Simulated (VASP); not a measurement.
Write the native input for VASP 6.6.1 that does the following.

- Task: single point
- Functional: PBEsol
- Potentials or basis: VASP PAW PBE potentials, release 64 (Ni, O)
- Cutoff: 600 eV
- k mesh: 9 × 9 × 9
- Occupations: gaussian, width 0.05 eV
- Spin: no spin polarisation
- Hubbard terms: Ni d U = 7.5 eV
- Dipole correction: no
- Further INCAR settings: ALGO = Normal; EDIFF = 1e-06; NBANDS = 24

The structure of NiO lies in POSCAR:

```
NiO
1.0
    0.0000000000      2.0913095100      2.0913095100
    2.0913095100      0.0000000000      2.0913095100
    4.1826190200      4.1826190200      0.0000000000
Ni O
2 2
Direct
    0.0000000000      0.0000000000      0.0000000000
    0.0000000000      0.0000000000      0.5000000000
    0.5000000000      0.5000000000      0.2500000000
    0.5000000000      0.5000000000      0.7500000000
```

One way to write it, as run:

INCAR

```
PREC = Accurate
ENCUT = 600
EDIFF = 1E-6
ISMEAR = 0
SIGMA = 0.05
LREAL = False
LASPH = True
NELM = 200
ALGO = Normal
ISIF = 2
LWAVE = False
LCHARG = True
LMAXMIX = 4
LDAU = True
LDAUTYPE = 2
LDAUL = 2 -1
LDAUU = 7.5 0
LDAUJ = 0 0
LDAUPRINT = 1
GGA = PS
LELF = True
LVHAR = True
NBANDS = 24
GGA_COMPAT = False
```

KPOINTS

```
regular mesh
0
Gamma
  9 9 9
```

Potentials or basis: VASP PAW PBE potentials, release 64 (Ni, O).

Launch:

```sh
$ cat potpaw_PBE.64/Ni/POTCAR potpaw_PBE.64/O/POTCAR > POTCAR
$ mpirun -np 1 vasp_std > vasp.out
```

It gave:

The pressure is -25.4 GPa and the band gap on the k mesh is zero (bands 16 and 17 overlap by 0.36 eV).

Caveat: the cell stands under tension; the PAW data sets were made with another functional, which shifts forces and pressure a little; the run has no spin polarisation; U without spin polarisation on a metal has little footing.

It took 110 s on 1 thread of Oxide Virtual Turin-like Processor, with other jobs on the host, peak memory 0.19 GiB.
